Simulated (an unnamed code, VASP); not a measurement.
## Nb in VASP and in the unnamed code

```
Nb
1.0
     0.00000    2.95626    2.95626
     2.95626    0.00000    2.95626
     2.95626    2.95626    0.00000
Nb
2
Direct
  0.00000 0.00000 0.00000
  0.25000 0.25000 0.25000
```

Alike in both runs: task electric field gradients; functional PBE; k mesh 11 × 11 × 11; occupations fermi-dirac, width 0.08 eV; no spin polarisation.

|  | VASP | unnamed code |
| --- | --- | --- |
| version | VASP 6.6.1 | unnamed code |
| potentials or method | VASP PAW PBE potentials, release 64 (Nb_sv) | PAW with the unnamed code's default frozen-core files, scalar-relativistic |
| plane-wave cutoff (eV) | 520 | 420 |
| valence electrons in the cell | 26 | 26 |

```tsv
	VASP	unnamed code	unnamed code less VASP
pressure (GPa)	0.0	0.0	+0.01
```
